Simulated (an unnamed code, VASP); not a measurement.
One calculation of HCl, two programs

```
H Cl
1.0
     0.00000    2.75039    2.70063
     2.58588    0.00000    2.70063
     2.58588    2.75039    0.00000
H Cl
1 1
Direct
  0.00000 0.00000 0.00000
  0.50000 0.50000 0.50000
```

Alike in both runs: task single point; functional PBEsol; k mesh 18 × 18 × 18; occupations gaussian, width 0.15 eV; no spin polarisation.

```csv
,VASP,unnamed code
version,VASP 6.6.1,unnamed code
potentials or method,"VASP PAW PBE potentials, release 64 (H, Cl)","scalar-relativistic, plane waves, PAW"
plane-wave cutoff (eV),520,420
valence electrons in the cell,8,8
```

|  | VASP | unnamed code | unnamed code less VASP |
| --- | --- | --- | --- |
| gap on the k mesh at the Fermi level (eV) | none | none | - |
| pressure (GPa) | -10.8 | -10.8 | +0.05 |
| traceless stress, the component that is largest in VASP (GPa) | -3.02 | -3.00 | +0.013 |

VASP's potentials were made for PBE, not for PBEsol. A gap of «none» marks a metal or a gap that the smearing closes.

How long it took:

- unnamed code: 21 s of wall time on 1 thread of an Arm Neoverse V1, started by `dft run input.yaml --threads 1 --pin off --max-ram 2560MiB --backend cpu --events-out ev --progress --plain --runs-dir out`.

Each run was timed once on a host shared with other jobs, which can slow it. A run may also have computed things that aren't shown. The unnamed code was a development build. These times show the scale of the cost.
